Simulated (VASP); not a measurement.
# NiO (rocksalt type) (Fm-3m) in VASP: a series of runs

Runs on NiO (rocksalt type). Level: PBE. Tasks: single point.

All numbers are computed with VASP 6.6.1; they aren't measurements. Logs are shortened: lines on timing, memory, paths and dates and some standing lists are left out, and cuts for length are marked.

### Step 1. The cell of the first run

Symmetry: Fm-3m, No. 225, cubic system. Conventional cell: a = 4.132 Å, b = 4.132 Å, c = 4.132 Å, α = 90.00°, β = 90.00°, γ = 90.00°. Ni (site symmetry m-3m) has 6 O at 2.07 Å within 2.7 Å. Within 2.7 Å of O (site symmetry m-3m) lie 6 Ni at 2.07 Å.

### Step 2. Single point, PBE, collinear spin, ferromagnetic start (volume scaled by 0.9405)

INCAR

```
SYSTEM = NiO
ALGO = Normal
EDIFF = 1E-6
ENCUT = 520
GGA = PE
ISIF = 2
ISMEAR = -1
ISPIN = 2
LASPH = .True.
LCHARG = .False.
LMAXMIX = 4
LORBIT = 11
LREAL = .False.
LWAVE = .False.
MAGMOM = 1.5 0
NBANDS = 19
NELM = 150
PREC = Accurate
SIGMA = 0.03
```

KPOINTS

```
k-points
0
Gamma
  16 16 16
  0 0 0
```

POSCAR

```
NiO
1.0
    0.0000000000      2.0658047801      2.0658047801
    2.0658047801      0.0000000000      2.0658047801
    2.0658047801      2.0658047801      0.0000000000
Ni O
1 1
Direct
    0.0000000000      0.0000000000      0.0000000000
    0.5000000000      0.5000000000      0.5000000000
```

Potentials or basis: VASP PAW PBE potentials, release 64 (Ni, O).

Run with:

```bash
$ cat potpaw_PBE.64/Ni/POTCAR potpaw_PBE.64/O/POTCAR > POTCAR
$ mpirun -np 1 vasp_std > vasp.out
```

OUTCAR:

```text
SYSTEM = NiO
   EDIFF = 1E-6
   ENCUT = 520
   GGA = PE
   ISIF = 2
   ISMEAR = -1
   ISPIN = 2
   LASPH = .True.
   LORBIT = 11
   LREAL = .False.
   NELM = 150
   PREC = Accurate

 ion  position               nearest neighbor table
   1  0.000  0.000  0.000-   2 2.07   2 2.07   2 2.07   2 2.07   2 2.07   2 2.07
   2  0.500  0.500  0.500-   1 2.07   1 2.07   1 2.07   1 2.07   1 2.07   1 2.07

  LATTYP: Found a face centered cubic cell.
 ALAT       =     4.1316095602

  Lattice vectors:

 A1 = (   0.0000000000,   2.0658047801,   2.0658047801)
 A2 = (   2.0658047801,   0.0000000000,   2.0658047801)
 A3 = (   2.0658047801,   2.0658047801,   0.0000000000)

Analysis of symmetry for initial positions (statically):
=====================================================================
 Subroutine PRICEL returns:
 Original cell was already a primitive cell.

 Routine SETGRP: Setting up the symmetry group for a
 face centered cubic supercell.

 Subroutine GETGRP returns: Found 48 space group operations
 (whereof 48 operations were pure point group operations)
 out of a pool of 48 trial point group operations.

The static configuration has the point symmetry O_h .

Analysis of symmetry for dynamics (positions and initial velocities):
=====================================================================
 Subroutine PRICEL returns:
 Original cell was already a primitive cell.

 Routine SETGRP: Setting up the symmetry group for a
 face centered cubic supercell.

 Subroutine GETGRP returns: Found 48 space group operations
 (whereof 48 operations were pure point group operations)
 out of a pool of 48 trial point group operations.

The dynamic configuration has the point symmetry O_h .

Analysis of structural, dynamic, and magnetic symmetry:
=====================================================================
 Subroutine PRICEL returns:
 Original cell was already a primitive cell.

 Routine SETGRP: Setting up the symmetry group for a
 face centered cubic supercell.

 Subroutine GETGRP returns: Found 48 space group operations
 (whereof 48 operations were pure point group operations)
 out of a pool of 48 trial point group operations.

The overall configuration has the point symmetry O_h .

 Subroutine INISYM returns: Found 48 space group operations
 (whereof 48 operations are pure point group operations),
 and found     1 'primitive' translations

----------------------------------------------------------------------------------------

                                     Primitive cell

  volume of cell :      17.6318

  direct lattice vectors                    reciprocal lattice vectors
     0.000000000  2.065804780  2.065804780    -0.242036423  0.242036423  0.242036423
     2.065804780  0.000000000  2.065804780     0.242036423 -0.242036423  0.242036423
     2.065804780  2.065804780  0.000000000     0.242036423  0.242036423 -0.242036423

  length of vectors
     2.921489137  2.921489137  2.921489137     0.419219382  0.419219382  0.419219382

  position of ions in fractional coordinates (direct lattice)
     0.000000000  0.000000000  0.000000000
     0.500000000  0.500000000  0.500000000

  ion indices of the primitive-cell ions
   primitive index   ion index
                 1           1
                 2           2

----------------------------------------------------------------------------------------

 KPOINTS: k-points

Automatic generation of k-mesh.
 Grid dimensions read from file:
 generate k-points for:   16   16   16

 Generating k-lattice:

  Cartesian coordinates                     Fractional coordinates (reciprocal lattice)
    -0.015127276  0.015127276  0.015127276     0.062500000  0.000000000  0.000000000
     0.015127276 -0.015127276  0.015127276     0.000000000  0.062500000  0.000000000
     0.015127276  0.015127276 -0.015127276     0.000000000  0.000000000  0.062500000

  Length of vectors
     0.026201211  0.026201211  0.026201211

  Shift w.r.t. Gamma in fractional coordinates (k-lattice)
     0.000000000  0.000000000  0.000000000

 Subroutine IBZKPT returns following result:
 ===========================================

 Found    145 irreducible k-points:

 Following reciprocal coordinates:
            Coordinates               Weight
  0.000000  0.000000  0.000000      1.000000
  0.062500  0.000000  0.000000      8.000000
  0.125000  0.000000  0.000000      8.000000
  0.187500  0.000000  0.000000      8.000000
  0.250000  0.000000  0.000000      8.000000
  0.312500  0.000000  0.000000      8.000000
[... 16 lines left out ...]
 -0.125000  0.062500  0.000000     24.000000
 -0.062500  0.062500  0.000000     12.000000
 [... further k-points ...]
   k-points           NKPTS =    145   k-points in BZ     NKDIM =    145   number of bands    NBANDS=     19
   number of dos      NEDOS =    301   number of ions     NIONS =      2
   total plane-waves  NPLWV =  13824
   dimension x,y,z NGX =    24 NGY =   24 NGZ =   24
   dimension x,y,z NGXF=    48 NGYF=   48 NGZF=   48
   ions per type =               1   1
   NGX,Y,Z   is equivalent  to a cutoff of  13.66, 13.66, 13.66 a.u.
   NGXF,Y,Z  is equivalent  to a cutoff of  27.31, 27.31, 27.31 a.u.
 SYSTEM =  NiO
   PREC   = accura    normal or accurate (medium, high low for compatibility)
   ISTART =      0    job   : 0-new  1-cont  2-samecut
   ICHARG =      2    charge: 1-file 2-atom 10-const
   ISPIN  =      2    spin polarized calculation?
   LNONCOLLINEAR =      F non collinear calculations
   LSORBIT =      F    spin-orbit coupling
   LASPH  =      T    aspherical Exc in radial PAW
   ENCUT  =  520.0 eV  38.22 Ry    6.18 a.u.   5.43  5.43  5.43*2*pi/ulx,y,z
   NELM   =    150;   NELMIN=  2; NELMDL= -5     # of ELM steps
   EDIFF  = 0.1E-05   stopping-criterion for ELM
   LREAL  =      F    real-space projection
   EDIFFG = 0.1E-04   stopping-criterion for IOM
   NSW    =      0    number of steps for IOM
   IBRION =     -1    ionic relax: 0-MD 1-quasi-New 2-CG
   NFREE  =      0    steps in history (QN), initial steepest desc. (CG)
   ISIF   =      2    stress and relaxation
   ISYM   =      2    0-nonsym 1-usesym 2-fastsym
   POTIM  = 0.5000    time-step for ionic-motion
   TEBEG  =    0.0;   TEEND  =   0.0 temperature during run
   PSTRESS=    0.0 pullay stress
   NELECT =      16.0000    total number of electrons
   NUPDOWN=      -1.0000    fix difference up-down
   EMIN   =  10.00;   EMAX   =-10.00  energy-range for DOS
   EFERMI =   0.00;   METHOD = LEGACY
   ISMEAR =    -1;   SIGMA  =   0.03  broadening in eV -4-tet -1-fermi 0-gaus
   EFERMI_NEDOS =   21; number of points for ismear=-14 and -15
   IALGO  =     38    algorithm
   IMIX   =      4    mixing-type and parameters
     AMIX     =   0.40;   BMIX     =  1.00
     AMIX_MAG =   1.60;   BMIX_MAG =  1.00
  volume/ion in A,a.u.               =       8.82        59.49
  Fermi-wavevector in a.u.,A,eV,Ry     =   1.584950  2.995121 34.178737  2.512066
  Thomas-Fermi vector in A             =   2.684489
   LORBIT       =     11    0 simple, 1 ext, 2 COOP (PROOUT), +10 PAW based schemes
   GGA     = PE    functional components
   LHFCALC =     F    Hartree Fock is set to
   AEXX    =    0.0000 exact exchange contribution
   IVDW    =     0    specifies the selected vdW correction
   LEPSILON=     F    determine dielectric tensor
   LRPA    =     F    only Hartree local field effects (RPA)
 spin polarized calculation
  energy-cutoff  :      520.00
  volume of cell :       17.63
 maximum number of plane-waves:       531
 NGX is ok and might be reduce to    24
   NGX = 11   NGY = 11   NGZ = 11

 number of electron      15.9999989 magnetization       1.5940918

 Free energy of the ion-electron system (eV)
  ---------------------------------------------------
  ext. energy  EPLUGINS =         0.00000000
  ---------------------------------------------------
  free energy    TOTEN  =       -11.44431043 eV

  energy without entropy =      -11.44029758  energy(sigma->0) =      -11.44230400

 E-fermi :   8.4323     XC(G=0): -12.8722

 val. band max:        8.4302947337   @ k =   0.4375   0.3125   0.1250
 cond. band min:       8.4381679907   @ k =  -0.1875   0.1875   0.0000
 fundamental gap:      0.0078732569
 Fermi energy:         8.4323021602

 spin component 1

 k-point     1 :       0.0000    0.0000    0.0000
  band No.  band energies     occupation
      1     -12.3207      1.00000
      2       5.2262      1.00000
      3       5.2262      1.00000
      4       5.2262      1.00000
      5       5.3323      1.00000
      6       5.3324      1.00000
[... 11 lines left out ...]
     18      34.7423      0.00000
     19      34.7423      0.00000
[... 485 lines left out ...]
 k-point    24 :      -0.0625    0.0625    0.0000
  band No.  band energies     occupation
      1     -12.1962      1.00000
      2       4.0901      1.00000
      3       4.1765      1.00000
      4       4.7554      1.00000
      5       5.5690      1.00000
      6       5.7731      1.00000
[... 11 lines left out ...]
     18      35.7353      0.00000
     19      36.9878      0.00000

 [... further k-points ...]

 spin component 2

 k-point     1 :       0.0000    0.0000    0.0000
  band No.  band energies     occupation
      1     -11.9399      1.00000
      2       5.6697      1.00000
      3       5.6697      1.00000
      4       5.6697      1.00000
      5       6.4705      1.00000
      6       6.4706      1.00000
[... 11 lines left out ...]
     18      35.3031      0.00000
     19      35.3034      0.00000
[... 485 lines left out ...]
 k-point    24 :      -0.0625    0.0625    0.0000
  band No.  band energies     occupation
      1     -11.8124      1.00000
      2       4.6859      1.00000
      3       5.1451      1.00000
      4       5.2503      1.00000
      5       6.5220      1.00000
      6       6.7486      1.00000
[... 11 lines left out ...]
     18      36.2740      0.00000
     19      37.5348      0.00000

 [... further k-points ...]

------------------------ aborting loop because EDIFF is reached ----------------------------------------

  FORCE on cell =-STRESS in cart. coord.  units (eV):
  Direction    XX          YY          ZZ          XY          YZ          ZX
  --------------------------------------------------------------------------------------
  -------------------------------------------------------------------------------------
  Total        1.2056909      1.2056909      1.2056909     -0.0000000      0.0000000     -0.0000000
  in kB      109.5591684    109.5591684    109.5591684     -0.0000000      0.0000000     -0.0000000
  external PRESSURE =     109.5591684 kB  Pullay stress =       0.0000000 kB

 VOLUME and BASIS-vectors are now :
 -----------------------------------------------------------------------------
  energy-cutoff  :      520.00
  volume of cell :       17.63
      direct lattice vectors                 reciprocal lattice vectors
     0.000000000  2.065804780  2.065804780    -0.242036423  0.242036423  0.242036423
     2.065804780  0.000000000  2.065804780     0.242036423 -0.242036423  0.242036423
     2.065804780  2.065804780  0.000000000     0.242036423  0.242036423 -0.242036423

 POSITION                                       TOTAL-FORCE (eV/Angst)
 -----------------------------------------------------------------------------------
      0.00000      0.00000      0.00000        -0.000000     -0.000000     -0.000000
      2.06580      2.06580      2.06580         0.000000      0.000000      0.000000
 -----------------------------------------------------------------------------------
    total drift:                                0.000000     -0.000000     -0.000000

  FREE ENERGIE OF THE ION-ELECTRON SYSTEM (eV)
  ---------------------------------------------------
  free  energy   TOTEN  =       -11.4443104316 eV

  energy  without entropy=      -11.4402975753  energy(sigma->0) =      -11.44230400

 total charge

# of ion       s       p       d       tot
------------------------------------------
    1        0.342   0.429   8.284   9.055
    2        1.558   3.433   0.000   4.992
--------------------------------------------------
tot          1.900   3.863   8.284  14.047

 magnetization (x)

# of ion       s       p       d       tot
------------------------------------------
    1        0.012   0.016   1.297   1.324
    2        0.028   0.204   0.000   0.232
--------------------------------------------------
tot          0.040   0.219   1.297   1.556
```

It took 2.4 min on 1 thread of AMD EPYC 7R43 (Zen 3), shared host; peak memory 0.17 GiB.

What came out:

| Quantity | Value |
| --- | --- |
| Free energy | -11.4443 eV |
| Pressure | 11.0 GPa |
| Net moment | 1.59 μB per cell |
| Site moments | Ni +1.32; O +0.23 μB |
| Valence electrons inside the program's atomic spheres | Ni 9.05; O 4.99 |

Caveat: a cell with one magnetic atom can't hold antiferromagnetic order, which such compounds often take; semilocal functionals often make such compounds metallic where correlation or magnetic order opens a gap, which also shifts bond lengths.

(Continued in part 2 of 2.)
